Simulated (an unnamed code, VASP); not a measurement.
## La3Y2F in VASP and in the unnamed code

```
La Y F
1.0
     6.40900    0.00000    0.00000
    -3.20450    5.55036    0.00000
     0.00000    0.00000    6.09201
La Y F
3 2 1
Direct
  0.00000 0.50000 0.00000
  0.50000 0.50000 0.00000
  0.50000 0.00000 0.00000
  0.66667 0.33333 0.50000
  0.33333 0.66667 0.50000
  0.00000 0.00000 0.50000
```

Change from the starting cell: species swapped into the HoB2Rh3 type (P6/mmm, No. 191).

Alike in both runs: functional PBE; k mesh 3 × 3 × 4; occupations gaussian, width 0.1 eV; no spin polarisation.

The unnamed code relaxed the structure, and its values are those at the end. VASP's run is a single point on that final structure, the one shown.

|  | VASP | unnamed code |
| --- | --- | --- |
| version | VASP 6.6.1 | unnamed code |
| potentials or method | VASP PAW PBE potentials, release 64 (La, Y_sv, F) | scalar-relativistic, plane waves, PAW |
| plane-wave cutoff (eV) | 520 | 420 |
| valence electrons in the cell | 62 | 62 |

```csv
,VASP,unnamed code,unnamed code less VASP
gap on the k mesh at the Fermi level (eV),none,none,-
pressure (GPa),0.0,0.0,+0.05
```

A gap of «none» marks a metal or a gap that the smearing closes.

The k mesh is coarse, so the values compare programs but aren't converged. Neither program's run includes spin-orbit coupling.

Run times:

|  | VASP | unnamed code |
| --- | --- | --- |
| wall time | not given | 60 s |
| run on | 1 core | 1 thread |
| processor | Intel Xeon Platinum 8259CL (Skylake/Cascade Lake) | Intel Xeon 6975P-C (Granite Rapids) |
| launch command | `mpirun -np 1 vasp_std > vasp.out` | `dft run input.yaml --threads 1 --pin off --max-ram 2560MiB --backend cpu --events-out ev --progress --plain --runs-dir out` |

Each run was timed once on a host shared with other jobs, which can slow it. The unnamed code's time covers its whole relaxation, of 20 steps. The unnamed code was a development build.
